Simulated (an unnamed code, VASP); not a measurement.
Two plane-wave programs on WS2

```xyz
3
Lattice="3.1600 0.0000 0.0000 -1.5800 2.7366 0.0000 0.0000 0.0000 32.2911" Properties=species:S:1:pos:R:3 pbc="T T T"
S     0.0000    1.8244   14.4467
S     0.0000    1.8244   17.8447
W     1.5800    0.9122   16.1457
```

Alike in both runs: task single point; functional PBE; dispersion D3(BJ); k mesh 12 × 12 × 1; occupations gaussian, width 0.02 eV; no spin polarisation.

```csv
,VASP,unnamed code
version,VASP 6.6.1,unnamed code
potentials or method,"VASP PAW PBE potentials, release 64 (S, W_sv)","scalar-relativistic, plane waves, PAW"
plane-wave cutoff (eV),520,420
valence electrons in the cell,26,26
```

VASP gave:

```
gap on the k mesh at the Fermi level (eV) : 1.53
least direct gap on the mesh (eV)         : 2.18
rms of the force components (eV/Å)        : 0.980
```

Q: Estimate the unnamed code's values.

A: gap on the k mesh at the Fermi level (eV): 1.53; least direct gap on the mesh (eV): 2.18; rms of the force components (eV/Å): 0.981.

Neither program's run includes spin-orbit coupling.

Time and hardware:

- unnamed code: 11 s of wall time on 1 thread of an Arm Neoverse V2, started by `dft run input.yaml --threads 1 --pin off --max-ram 3072MiB --backend cpu --events-out ev --progress --plain --runs-dir out`.

Each time is that of a single run on a host shared with other jobs, which can slow it. A run may also have computed things that aren't shown. The unnamed code was a development build. These times show the scale of the cost.
